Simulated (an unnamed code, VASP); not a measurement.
## One calculation of InP, two programs

INCAR

```
SYSTEM = InP
PREC     = Accurate       ! precision mode
ENCUT    = 520            ! plane-wave cutoff, eV
EDIFF    = 1E-6           ! SCF threshold, eV
ISMEAR   = 0              ! smearing method
SIGMA    = 0.05           ! smearing width, eV
LREAL    = .False.        ! projectors in reciprocal space
LASPH    = .True.         ! aspherical terms in the spheres
NELM     = 60             ! most SCF steps
ALGO     = Normal         ! electronic algorithm
ISIF     = 2              ! what is computed and relaxed
LWAVE    = .False.        ! write WAVECAR
LCHARG   = .False.        ! write CHGCAR
GGA      = CA             ! functional
NBANDS   = 16             ! bands
```

The input KPOINTS:

```
regular mesh
0
Gamma
  12 12 12
  0 0 0
```

File POSCAR:

```
InP
1.0
    0.0000000000      3.0603671113      2.8803455165
    2.8803455165      0.0000000000      2.8803455165
    2.8803455165      3.0603671113      0.0000000000
In P
1 1
Direct
    0.0000000000      0.0000000000      0.0000000000
    0.7500000000      0.7500000000      0.7500000000
```

Input for the unnamed code:

```yaml
crystal:
  lattice:
    - [0.0, 3.0603671113, 2.8803455165]
    - [2.8803455165, 0.0, 2.8803455165]
    - [2.8803455165, 3.0603671113, 0.0]
  atoms:
    - { symbol: In, position: [0.0, 0.0, 0.0] }
    - { symbol: P, position: [0.75, 0.75, 0.75] }
basis:
  ecutwfc: 420
kpoints:
  mp_grid: { grid: [12, 12, 12] }
hamiltonian:
  xc: lda
  pseudopotentials: { kind: paw, paw: { folder: soft_1 } }
scf:
  occupations: { method: gaussian, width: 0.05 }
output:
  forces: true
  stress: true
  eigenvalues: true
  write_density: true
  write_potential: true
  elf: true
  volumetric_format: npy
```

Alike in both runs: task single point; functional LDA; k mesh 12 × 12 × 12; occupations gaussian, width 0.05 eV; no spin polarisation.

|  | VASP | unnamed code |
| --- | --- | --- |
| version | VASP 6.6.1 | unnamed code |
| potentials or method | VASP PAW LDA potentials, release 64 (In_d, P), cutoff 520 eV | scalar-relativistic, plane waves, PAW |
| valence electrons in the cell | 18 | 18 |

|  | VASP | unnamed code | unnamed code less VASP |
| --- | --- | --- | --- |
| gap on the k mesh at the Fermi level (eV) | 0.34 | 0.31 | -0.031 |
| least direct gap on the mesh (eV) | 0.34 | 0.31 | -0.031 |
| pressure (GPa) | -1.8 | -1.8 | -0.01 |
| traceless stress, the component that is largest in VASP (GPa) | -2.01 | -2.02 | -0.002 |

LDA's correlation is that of Perdew and Zunger in VASP and of Perdew and Wang (1992) in the unnamed code.

Cost of the runs:

- unnamed code: 6.5 s of wall time on 1 thread of an Intel Xeon 6975P-C (Granite Rapids), started by `dft run input.yaml --threads 1 --pin off --max-ram 2048MiB --backend cpu --events-out ev --progress --plain --runs-dir out`.

Each time is that of a single run on a shared host, so it is rough. A time includes anything else that the run computed. The unnamed code was a development build. These times show the scale of the cost.
